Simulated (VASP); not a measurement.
# BaAs2Rh2 (I4/mmm) in VASP: electric field gradients with LDA

Aim: the electric field gradients of BaAs2Rh2 with LDA.

Everything below comes from runs of VASP 6.6.1. Logs are shortened: lines on timing, memory, paths and dates and some standing lists are left out, and cuts for length are marked.

## Step 1: The cell of the first run

Symmetry: I4/mmm, No. 139, tetragonal system. Conventional cell: a = 3.999 Å, b = 3.999 Å, c = 12.629 Å, α = 90.00°, β = 90.00°, γ = 90.00°. Ba (site symmetry 4/mmm) has 10 As at 3.35 to 4.52 Å and 8 Rh at 3.74 Å and 4 Ba at 4.00 Å within 4.6 Å. As (site symmetry 4mm) has 4 Rh at 2.42 Å within 3.2 Å. Within 3.2 Å of Rh (site symmetry -4m2) lie 4 As at 2.42 Å and 4 Rh at 2.83 Å.

## Step 2: Electric field gradients, LDA

File INCAR:

```
SYSTEM = BaAs2Rh2
ALGO = Normal
EDIFF = 1E-8
ENCUT = 460
GGA_COMPAT = .False.
ISIF = 2
ISMEAR = -1
LASPH = .True.
LCHARG = .False.
LEFG = .True.
LREAL = .False.
LWAVE = .False.
NBANDS = 45
NELM = 120
PREC = Accurate
SIGMA = 0.15
```

File KPOINTS:

```
k-points
0
Gamma
  12 12 12
  0 0 0
```

File POSCAR:

```
BaAs2Rh2
1.0
   -1.9993512079      1.9993512079      6.3143327802
    1.9993512079     -1.9993512079      6.3143327802
    1.9993512079      1.9993512079     -6.3143327802
Ba As Rh
1 2 2
Direct
    0.0000000000      0.0000000000      0.0000000000
    0.3576315674      0.3576315674      0.0000000000
    0.6423684326      0.6423684326      0.0000000000
    0.7500000000      0.2500000000      0.5000000000
    0.2500000000      0.7500000000      0.5000000000
```

Potentials or basis: VASP PAW LDA potentials, release 64 (Ba_sv, As_d, Rh_sv_GW).

Run with:

```bash
$ cat potpaw_LDA.64/Ba_sv/POTCAR potpaw_LDA.64/As_d/POTCAR potpaw_LDA.64/Rh_sv_GW/POTCAR > POTCAR
$ mpirun -np 1 vasp_std > vasp.out
```

OUTCAR:

```text
SYSTEM = BaAs2Rh2
   EDIFF = 1E-8
   ENCUT = 460
   ISIF = 2
   ISMEAR = -1
   LASPH = .True.
   LREAL = .False.
   NELM = 120
   PREC = Accurate

 ion  position               nearest neighbor table
   1  0.000  0.000  0.000-   3 3.35   3 3.35   2 3.35   2 3.35   3 3.35   3 3.35   2 3.35   2 3.35

   2  0.358  0.358  0.000-   5 2.42   4 2.42   4 2.42   5 2.42   1 3.35   1 3.35   1 3.35   1 3.35

   3  0.642  0.642  0.000-   5 2.42   4 2.42   4 2.42   5 2.42   1 3.35   1 3.35   1 3.35   1 3.35

   4  0.750  0.250  0.500-   2 2.42   3 2.42   2 2.42   3 2.42
   5  0.250  0.750  0.500-   2 2.42   3 2.42   2 2.42   3 2.42

  LATTYP: Found a body centered tetragonal cell.
 ALAT       =     3.9987024158
 C/A-ratio  =     3.1581908948

  Lattice vectors:

 A1 = (  -1.9993512079,   1.9993512079,   6.3143327802)
 A2 = (   1.9993512079,  -1.9993512079,   6.3143327802)
 A3 = (   1.9993512079,   1.9993512079,  -6.3143327802)

Analysis of symmetry for initial positions (statically):
=====================================================================
 Subroutine PRICEL returns:
 Original cell was already a primitive cell.

 Routine SETGRP: Setting up the symmetry group for a
 body centered tetragonal supercell.

 Subroutine GETGRP returns: Found 16 space group operations
 (whereof 16 operations were pure point group operations)
 out of a pool of 16 trial point group operations.

The static configuration has the point symmetry D_4h.

Analysis of symmetry for dynamics (positions and initial velocities):
=====================================================================
 Subroutine PRICEL returns:
 Original cell was already a primitive cell.

 Routine SETGRP: Setting up the symmetry group for a
 body centered tetragonal supercell.

 Subroutine GETGRP returns: Found 16 space group operations
 (whereof 16 operations were pure point group operations)
 out of a pool of 16 trial point group operations.

The dynamic configuration has the point symmetry D_4h.

 Subroutine INISYM returns: Found 16 space group operations
 (whereof 16 operations are pure point group operations),
[... 147 lines left out ...]
  energy without entropy =      -32.77347275  energy(sigma->0) =      -32.88665661

 E-fermi :   6.0409     XC(G=0): -11.6841

 val. band max:        6.0404611278   @ k =  -0.4167   0.5000   0.2500
 cond. band min:       6.0491043357   @ k =  -0.3333   0.4167   0.3333
 fundamental gap:      0.0086432079
 Fermi energy:         6.0408992418

 k-point     1 :       0.0000    0.0000    0.0000
  band No.  band energies     occupation
      1     -72.4363      2.00000
      2     -72.3936      2.00000
      3     -40.7525      2.00000
      4     -40.7525      2.00000
      5     -40.5377      2.00000
      6     -40.5256      2.00000
[... 1141 lines left out ...]
     44      10.6755      0.00000
     45      11.2669      0.00000

 [... further k-points ...]

------------------------ aborting loop because EDIFF is reached ----------------------------------------

  FORCE on cell =-STRESS in cart. coord.  units (eV):
  Direction    XX          YY          ZZ          XY          YZ          ZX
  --------------------------------------------------------------------------------------
  -------------------------------------------------------------------------------------
  Total        0.1226337      0.1226337      0.0364200      0.0000000      0.0000000      0.0000000
  in kB        1.9460534      1.9460534      0.5779426      0.0000000      0.0000000      0.0000000
  external PRESSURE =       1.4900165 kB  Pullay stress =       0.0000000 kB

 VOLUME and BASIS-vectors are now :
 -----------------------------------------------------------------------------
  energy-cutoff  :      460.00
  volume of cell :      100.96
      direct lattice vectors                 reciprocal lattice vectors
    -1.999351208  1.999351208  6.314332780     0.000000000  0.250081125  0.079184930
     1.999351208 -1.999351208  6.314332780     0.250081125  0.000000000  0.079184930
     1.999351208  1.999351208 -6.314332780     0.250081125  0.250081125  0.000000000

 POSITION                                       TOTAL-FORCE (eV/Angst)
 -----------------------------------------------------------------------------------
      0.00000      0.00000      0.00000         0.000000      0.000000     -0.000000
      0.00000      0.00000      4.51641         0.000000      0.000000      0.024239
      0.00000      0.00000      8.11226        -0.000000     -0.000000     -0.024239
      0.00000      1.99935      3.15717         0.000000      0.000000     -0.000000
      1.99935      0.00000      3.15717         0.000000      0.000000     -0.000000
 -----------------------------------------------------------------------------------
    total drift:                               -0.000000     -0.000000      0.000000

  FREE ENERGIE OF THE ION-ELECTRON SYSTEM (eV)
  ---------------------------------------------------
  free  energy   TOTEN  =       -32.9998404597 eV

  energy  without entropy=      -32.7734727511  energy(sigma->0) =      -32.88665661

 Electric field gradients (V/A^2)
---------------------------------------------------------------------
 ion       V_xx      V_yy      V_zz      V_xy      V_xz      V_yz
---------------------------------------------------------------------
   1      44.014    44.014   -88.028     0.000     0.000     0.000
   2      16.006    16.006   -32.011     0.004     0.004     0.004
   3      16.006    16.006   -32.011     0.004     0.004     0.004
   4      -7.449    -7.449    14.898    -0.005    -0.003    -0.003
   5      -7.449    -7.449    14.898    -0.005    -0.003    -0.003
---------------------------------------------------------------------

 Electric field gradients after diagonalization (V/A^2)
 (convention: |V_zz| > |V_xx| > |V_yy|)
----------------------------------------------------------------------
 ion       V_xx      V_yy      V_zz     asymmetry (V_yy - V_xx)/ V_zz
----------------------------------------------------------------------
   1      44.014    44.014   -88.028       0.000
   2      16.010    16.001   -32.011       0.000
   3      16.010    16.001   -32.011       0.000
   4      -7.454    -7.444    14.898       0.001
   5      -7.454    -7.444    14.898       0.001
----------------------------------------------------------------------

           NMR quadrupolar parameters

 Cq : quadrupolar parameter    Cq=e*Q*V_zz/h
 eta: asymmetry parameters     (V_yy - V_xx)/ V_zz
 Q  : nuclear electric quadrupole moment in mb (millibarn)
----------------------------------------------------------------------
 ion       Cq(MHz)       eta       Q (mb)
----------------------------------------------------------------------
   1      -0.213       0.000       1.000
   2      -0.077       0.000       1.000
   3      -0.077       0.000       1.000
   4       0.036       0.001       1.000
   5       0.036       0.001       1.000
----------------------------------------------------------------------
```

Wall time 28 min (1 thread of Intel Xeon Platinum 8259CL at 2.50GHz (Skylake/Cascade Lake), shared host); peak memory 0.74 GiB.

Results:

* Free energy: -32.9998 eV
* Pressure: 0.1 GPa
* Largest force: 0.024 eV/Å
* Band gap on the k mesh: zero (bands 37 and 38 overlap by 2.15 eV)
* Largest electric field gradient by atom: Ba -88.0; As -32.0; Rh +14.9 V/Å²

Forces in eV/Å, atoms in the order of the input:
```
Ba   0.000  0.000  0.000
As   0.000  0.000  0.024
As   0.000  0.000 -0.024
Rh   0.000  0.000  0.000
Rh   0.000  0.000  0.000
```

Electric field gradients, principal values (V/Å²):
| atom | least | middle | greatest (by size) |
| --- | --- | --- | --- |
| 1 Ba | 44.014 | 44.014 | -88.028 |
| 2 As | 16.001 | 16.010 | -32.011 |
| 3 As | 16.001 | 16.010 | -32.011 |
| 4 Rh | -7.444 | -7.454 | 14.898 |
| 5 Rh | -7.444 | -7.454 | 14.898 |

Caveat: without QUAD_EFG the Cq values of the log hold for a quadrupole moment of 1 mb, not for the nuclei; spin-orbit coupling is left out, which moves the levels of the heavy elements.
